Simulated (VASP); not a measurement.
# Sr (P6/mmm) in VASP: single point with PBEsol

Aim: the single point of Sr with PBEsol.

All numbers are computed with VASP 6.6.1; they aren't measurements. Logs are shortened: lines on timing, memory, paths and dates and some standing lists are left out, and cuts for length are marked.

## Step 1: The cell of the first run

The structure is hexagonal, space group P6/mmm (No. 191). Conventional cell: a = 4.500 Å, b = 4.500 Å, c = 7.716 Å, α = 90.00°, β = 90.00°, γ = 120.00°.

This isn't the form of Sr at room conditions, which is fcc.

## Step 2: Single point, PBEsol

Contents of INCAR:

```
SYSTEM = Sr
ALGO = Normal ; EDIFF = 1E-6
ENCUT = 500 ; GGA = PS
GGA_COMPAT = .False. ; ISIF = 2
ISMEAR = 1 ; LASPH = .True.
LCHARG = .False. ; LREAL = .False.
LWAVE = .False. ; NBANDS = 11
NELM = 120 ; PREC = Accurate
SIGMA = 0.1
```

Contents of KPOINTS:

```
k-points
0
Gamma
  5 5 3
  0 0 0
```

Contents of POSCAR:

```
Sr
1.0
    4.5000000000      0.0000000000      0.0000000000
   -2.2500000000      3.8971143200      0.0000000000
    0.0000000000      0.0000000000      7.7160000000
Sr
1
Direct
    0.0000000000      0.0000000000      0.0000000000
```

Potentials or basis: VASP PAW PBE potentials, release 64 (Sr_sv).

On the command line:

```console
$ cat potpaw_PBE.64/Sr_sv/POTCAR > POTCAR
$ mpirun -np 1 vasp_std > vasp.out
```

OUTCAR:

```text
SYSTEM = Sr
   EDIFF = 1E-6
   ENCUT = 500
   GGA = PS
   ISIF = 2
   ISMEAR = 1
   LASPH = .True.
   LREAL = .False.
   NELM = 120
   PREC = Accurate

 ion  position               nearest neighbor table
   1  0.000  0.000  0.000-

  LATTYP: Found a hexagonal cell.
 ALAT       =     4.5000000000
 C/A-ratio  =     1.7146666667

  Lattice vectors:

 A1 = (   4.5000000000,   0.0000000000,   0.0000000000)
 A2 = (  -2.2500000000,   3.8971143200,   0.0000000000)
 A3 = (   0.0000000000,   0.0000000000,   7.7160000000)

Analysis of symmetry for initial positions (statically):
=====================================================================
 Subroutine PRICEL returns:
 Original cell was already a primitive cell.

 Routine SETGRP: Setting up the symmetry group for a
 hexagonal supercell.

 Subroutine GETGRP returns: Found 24 space group operations
 (whereof 24 operations were pure point group operations)
 out of a pool of 24 trial point group operations.

The static configuration has the point symmetry D_6h.

Analysis of symmetry for dynamics (positions and initial velocities):
=====================================================================
 Subroutine PRICEL returns:
 Original cell was already a primitive cell.

 Routine SETGRP: Setting up the symmetry group for a
 hexagonal supercell.

 Subroutine GETGRP returns: Found 24 space group operations
 (whereof 24 operations were pure point group operations)
 out of a pool of 24 trial point group operations.

The dynamic configuration has the point symmetry D_6h.

 Subroutine INISYM returns: Found 24 space group operations
 (whereof 24 operations are pure point group operations),
 and found     1 'primitive' translations

----------------------------------------------------------------------------------------

                                     Primitive cell

  volume of cell :     135.3156

  direct lattice vectors                    reciprocal lattice vectors
     4.500000000  0.000000000  0.000000000     0.222222222  0.128300060  0.000000000
    -2.250000000  3.897114320  0.000000000     0.000000000  0.256600119  0.000000000
     0.000000000  0.000000000  7.716000000     0.000000000  0.000000000  0.129600829

  length of vectors
     4.500000000  4.500000003  7.716000000     0.256600120  0.256600119  0.129600829

  position of ions in fractional coordinates (direct lattice)
     0.000000000  0.000000000  0.000000000

  ion indices of the primitive-cell ions
   primitive index   ion index
                 1           1

----------------------------------------------------------------------------------------

 KPOINTS: k-points

Automatic generation of k-mesh.
 Grid dimensions read from file:
 generate k-points for:    5    5    3

 Generating k-lattice:

  Cartesian coordinates                     Fractional coordinates (reciprocal lattice)
     0.044444444  0.025660012  0.000000000     0.200000000  0.000000000  0.000000000
     0.000000000  0.051320024  0.000000000     0.000000000  0.200000000  0.000000000
     0.000000000  0.000000000  0.043200276     0.000000000  0.000000000  0.333333333

  Length of vectors
     0.051320024  0.051320024  0.043200276

  Shift w.r.t. Gamma in fractional coordinates (k-lattice)
     0.000000000  0.000000000  0.000000000

 Subroutine IBZKPT returns following result:
 ===========================================

 Found     10 irreducible k-points:

 Following reciprocal coordinates:
            Coordinates               Weight
  0.000000  0.000000  0.000000      1.000000
  0.200000 -0.000000  0.000000      6.000000
  0.400000 -0.000000  0.000000      6.000000
  0.200000  0.200000  0.000000      6.000000
  0.400000  0.200000  0.000000      6.000000
  0.000000  0.000000  0.333333      2.000000
  0.200000 -0.000000  0.333333     12.000000
  0.400000 -0.000000  0.333333     12.000000
  0.200000  0.200000  0.333333     12.000000
  0.400000  0.200000  0.333333     12.000000
   k-points           NKPTS =     10   k-points in BZ     NKDIM =     10   number of bands    NBANDS=     11
   number of dos      NEDOS =    301   number of ions     NIONS =      1
   total plane-waves  NPLWV =  72576
   dimension x,y,z NGX =    36 NGY =   36 NGZ =   56
   dimension x,y,z NGXF=    72 NGYF=   72 NGZF=  112
   ions per type =               1
   NGX,Y,Z   is equivalent  to a cutoff of  13.30, 13.30, 12.07 a.u.
   NGXF,Y,Z  is equivalent  to a cutoff of  26.60, 26.60, 24.13 a.u.
 SYSTEM =  Sr
   PREC   = accura    normal or accurate (medium, high low for compatibility)
   ISTART =      0    job   : 0-new  1-cont  2-samecut
   ICHARG =      2    charge: 1-file 2-atom 10-const
   ISPIN  =      1    spin polarized calculation?
   LNONCOLLINEAR =      F non collinear calculations
   LSORBIT =      F    spin-orbit coupling
   LASPH  =      T    aspherical Exc in radial PAW
   ENCUT  =  500.0 eV  36.75 Ry    6.06 a.u.   8.20  8.20 14.07*2*pi/ulx,y,z
   NELM   =    120;   NELMIN=  2; NELMDL= -5     # of ELM steps
   EDIFF  = 0.1E-05   stopping-criterion for ELM
   LREAL  =      F    real-space projection
   EDIFFG = 0.1E-04   stopping-criterion for IOM
   NSW    =      0    number of steps for IOM
   IBRION =     -1    ionic relax: 0-MD 1-quasi-New 2-CG
   NFREE  =      0    steps in history (QN), initial steepest desc. (CG)
   ISIF   =      2    stress and relaxation
   ISYM   =      2    0-nonsym 1-usesym 2-fastsym
   POTIM  = 0.5000    time-step for ionic-motion
   TEBEG  =    0.0;   TEEND  =   0.0 temperature during run
   PSTRESS=    0.0 pullay stress
   NELECT =      10.0000    total number of electrons
   NUPDOWN=      -1.0000    fix difference up-down
   EMIN   =  10.00;   EMAX   =-10.00  energy-range for DOS
   EFERMI =   0.00;   METHOD = LEGACY
   ISMEAR =     1;   SIGMA  =   0.10  broadening in eV -4-tet -1-fermi 0-gaus
   EFERMI_NEDOS =   21; number of points for ismear=-14 and -15
   IALGO  =     38    algorithm
   IMIX   =      4    mixing-type and parameters
     AMIX     =   0.40;   BMIX     =  1.00
     AMIX_MAG =   1.60;   BMIX_MAG =  1.00
  volume/ion in A,a.u.               =     135.32       913.15
  Fermi-wavevector in a.u.,A,eV,Ry     =   0.687003  1.298248  6.421591  0.471974
  Thomas-Fermi vector in A             =   1.767394
   LORBIT       =      0    0 simple, 1 ext, 2 COOP (PROOUT), +10 PAW based schemes
   GGA     = PS    functional components
   LHFCALC =     F    Hartree Fock is set to
   AEXX    =    0.0000 exact exchange contribution
   IVDW    =     0    specifies the selected vdW correction
   LEPSILON=     F    determine dielectric tensor
   LRPA    =     F    only Hartree local field effects (RPA)
 non-spin polarized calculation
 Methfessel and Paxton  Order N= 1 SIGMA  =   0.10
  energy-cutoff  :      500.00
  volume of cell :      135.32
 maximum number of plane-waves:      3460
 NGX is ok and might be reduce to    36

 number of electron      10.0000000 magnetization

 Free energy of the ion-electron system (eV)
  ---------------------------------------------------
  ext. energy  EPLUGINS =         0.00000000
  ---------------------------------------------------
  free energy    TOTEN  =        -0.99337034 eV

  energy without entropy =       -0.99125133  energy(sigma->0) =       -0.99266400

 E-fermi :  -0.5852     XC(G=0):  -4.6363

 val. band max:       -0.6216802761   @ k =   0.4000   0.2000   0.3333
 cond. band min:      -0.5149884746   @ k =   0.2000  -0.0000   0.3333
 fundamental gap:      0.1066918015
 Fermi energy:        -0.5852286108

 k-point     1 :       0.0000    0.0000    0.0000
  band No.  band energies     occupation
      1     -38.0520      2.00000
      2     -20.1418      2.00000
      3     -19.9068      2.00000
      4     -19.9068      2.00000
      5      -3.2459      2.00000
      6      -0.0447     -0.00000
      7       0.0428     -0.00000
      8       1.3668     -0.00000
      9       1.3668     -0.00000
     10       2.4468      0.00000
     11       2.4468      0.00000

 k-point     2 :       0.2000   -0.0000    0.0000
  band No.  band energies     occupation
      1     -38.0506      2.00000
      2     -20.1384      2.00000
      3     -19.9350      2.00000
      4     -19.9137      2.00000
      5      -2.7513      2.00000
      6       0.0866     -0.00000
      7       0.2871     -0.00000
      8       0.7864     -0.00000
      9       1.8058      0.00000
     10       2.2872      0.00000
     11       2.4626      0.00000

 k-point     3 :       0.4000   -0.0000    0.0000
  band No.  band energies     occupation
      1     -38.0483      2.00000
      2     -20.1328      2.00000
      3     -19.9799      2.00000
      4     -19.9248      2.00000
      5      -1.5212      2.00000
      6      -0.0615     -0.00000
      7       0.1690     -0.00000
      8       0.8683     -0.00000
      9       2.0573      0.00000
     10       2.4967      0.00000
     11       2.9314      0.00000

 k-point     4 :       0.2000    0.2000    0.0000
  band No.  band energies     occupation
      1     -38.0487      2.00000
      2     -20.1339      2.00000
      3     -19.9641      2.00000
      4     -19.9300      2.00000
      5      -1.8481      2.00000
      6       0.1920     -0.00000
      7       0.2054     -0.00000
      8       0.7947     -0.00000
      9       1.7517      0.00000
     10       2.4475      0.00000
     11       2.8166      0.00000
[... 43 lines left out ...]
 k-point     8 :       0.4000   -0.0000    0.3333
  band No.  band energies     occupation
      1     -38.0483      2.00000
      2     -20.1329      2.00000
      3     -19.9799      2.00000
      4     -19.9248      2.00000
      5      -1.4486      2.00000
      6      -0.0840     -0.00000
      7       0.0246     -0.00000
      8       1.0789     -0.00000
      9       1.8297      0.00000
     10       2.0379      0.00000
     11       2.9355      0.00000

 k-point     9 :       0.2000    0.2000    0.3333
  band No.  band energies     occupation
      1     -38.0487      2.00000
      2     -20.1339      2.00000
      3     -19.9641      2.00000
      4     -19.9300      2.00000
      5      -1.7659      2.00000
      6      -0.1301     -0.00000
      7       0.2049     -0.00000
      8       1.1031     -0.00000
      9       1.7017      0.00000
     10       2.1218      0.00000
     11       2.5627      0.00000

 k-point    10 :       0.4000    0.2000    0.3333
  band No.  band energies     occupation
      1     -38.0476      2.00000
      2     -20.1312      2.00000
      3     -19.9781      2.00000
      4     -19.9441      2.00000
      5      -0.6217      1.57387
      6      -0.2533     -0.00003
      7       0.2736     -0.00000
      8       0.9278     -0.00000
      9       1.1563     -0.00000
     10       2.4019      0.00000
     11       2.8232      0.00000

------------------------ aborting loop because EDIFF is reached ----------------------------------------

  FORCE on cell =-STRESS in cart. coord.  units (eV):
  Direction    XX          YY          ZZ          XY          YZ          ZX
  --------------------------------------------------------------------------------------
  -------------------------------------------------------------------------------------
  Total       -0.8574628     -0.8574628     -0.1593313      0.0000000      0.0000000      0.0000000
  in kB      -10.1526170    -10.1526170     -1.8865303      0.0000000      0.0000000      0.0000000
  external PRESSURE =      -7.3972548 kB  Pullay stress =       0.0000000 kB

 VOLUME and BASIS-vectors are now :
 -----------------------------------------------------------------------------
  energy-cutoff  :      500.00
  volume of cell :      135.32
      direct lattice vectors                 reciprocal lattice vectors
     4.500000000  0.000000000  0.000000000     0.222222222  0.128300060  0.000000000
    -2.250000000  3.897114320  0.000000000     0.000000000  0.256600119  0.000000000
     0.000000000  0.000000000  7.716000000     0.000000000  0.000000000  0.129600829

 POSITION                                       TOTAL-FORCE (eV/Angst)
 -----------------------------------------------------------------------------------
      0.00000      0.00000      0.00000         0.000000      0.000000      0.000000
 -----------------------------------------------------------------------------------
    total drift:                                0.000000     -0.000000     -0.000000

  FREE ENERGIE OF THE ION-ELECTRON SYSTEM (eV)
  ---------------------------------------------------
  free  energy   TOTEN  =        -0.9933703357 eV

  energy  without entropy=       -0.9912513297  energy(sigma->0) =       -0.99266400
```

It took 12 s on 1 thread of Intel Xeon 8481C, shared host; peak memory 0.24 GiB.

Results:

```
Free energy            : -0.9934 eV
Pressure               : -0.7 GPa
Band gap on the k mesh : zero (bands 5 and 6 overlap by 0.12 eV)
```

Caveat: the PAW data sets were made with another functional, which shifts forces and pressure a little.

The gap in the log of VASP goes by the Fermi energy; the results here count the filled bands.